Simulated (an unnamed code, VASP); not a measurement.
**One calculation of InGaN2, two programs**

```xyz
4
Lattice="2.2617 1.3058 4.2343 -2.2617 1.3058 4.2343 0.0000 -2.6116 4.2343" Properties=species:S:1:pos:R:3 pbc="T T T"
In    0.0000    0.0000    6.3514
Ga    0.0000    0.0000    0.0000
N     0.0000    0.0000   10.2832
N     0.0000    0.0000    2.4196
```

Alike in both runs: task single point; functional PBE; k mesh 6 × 6 × 6; occupations gaussian, width 0.1 eV; collinear spin.

|  | VASP | unnamed code |
| --- | --- | --- |
| version | VASP 6.6.1 | unnamed code |
| potentials or method | VASP PAW PBE potentials, release 64 (In_d, Ga_d, N) | scalar-relativistic, plane waves, PAW |
| plane-wave cutoff (eV) | 600 | 420 |
| valence electrons in the cell | 36 | 36 |

```csv
,VASP,unnamed code,unnamed code less VASP
gap on the k mesh at the Fermi level (eV),none,none,-
pressure (GPa),-13.6,-13.6,+0.04
"traceless stress, the component that is largest in VASP (GPa)",-2.69,-2.72,-0.027
rms of the force components (eV/Å),0.383,0.388,+0.0052
net moment per atom (μB),0.18,0.18,0.000
size of the moment on the site where the two differ most (μB),0.25,0.32,+0.064
```

Site moments also hang on the region over which each program counts them. Atom by atom the forces differ by 0.005 eV/Å (rms over components). A gap of «none» marks a metal or a gap that the smearing closes.

How long it took:

|  | VASP | unnamed code |
| --- | --- | --- |
| wall time | not given | 38 s |
| run on | 1 core | 1 thread |
| processor | Intel Xeon 8259CL | Intel Xeon at 2.5 GHz (Skylake/Cascade Lake) |
| launch command | `mpirun -np 1 vasp_std > vasp.out` | `dft run input.yaml --threads 1 --pin off --max-ram 2560MiB --backend cpu --events-out ev --progress --plain --runs-dir out` |

Each time is that of a single run on a host shared with other jobs, which can slow it. A time includes anything else that the run computed. The unnamed code was a development build. These times show the scale of the cost.
